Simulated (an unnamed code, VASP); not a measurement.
ZrInS3: VASP beside the unnamed code

```
CELL_PARAMETERS angstrom
5.18852 0.00000 0.00000
0.00000 5.18852 0.00000
0.00000 0.00000 5.18852
ATOMIC_POSITIONS crystal
Zr 0.50000 0.50000 0.50000
In 0.00000 0.00000 0.00000
S 0.50000 0.00000 0.00000
S 0.00000 0.50000 0.00000
S 0.00000 0.00000 0.50000
```

Alike in both runs: task single point; functional PBE; k mesh 4 × 4 × 4; occupations gaussian, width 0.1 eV; no spin polarisation.

```csv
,VASP,unnamed code
version,VASP 6.6.1,unnamed code
potentials or method,"VASP PAW PBE potentials, release 64 (Zr_sv, In_d, S)","scalar-relativistic, plane waves, PAW"
plane-wave cutoff (eV),520,420
valence electrons in the cell,43,43
```

VASP gave:

```
gap on the k mesh at the Fermi level (eV) : none
pressure (GPa)                            : -8.6
```

**Question.** Which values does the unnamed code return?

**Answer.** gap on the k mesh at the Fermi level (eV): none; pressure (GPa): -8.5.

A gap of «none» marks a metal or a gap that the smearing closes. With one functional, cell and mesh, what is left measures potentials, basis and numerics.

Time and hardware:

|  | VASP | unnamed code |
| --- | --- | --- |
| wall time | not given | 1.4 s |
| run on | 1 core | 1 thread |
| processor | Intel Xeon 6975P-C (Granite Rapids) | AMD EPYC 9R45 (Zen 5) |
| launch command | `mpirun -np 1 vasp_std > vasp.out` | `dft run input.yaml --threads 1 --pin off --max-ram 2560MiB --backend cpu --events-out ev --progress --plain --runs-dir out` |

Each time is that of a single run on a shared host, so it is rough. A run may also have computed things that aren't shown. The unnamed code was a development build. These times show the scale of the cost.
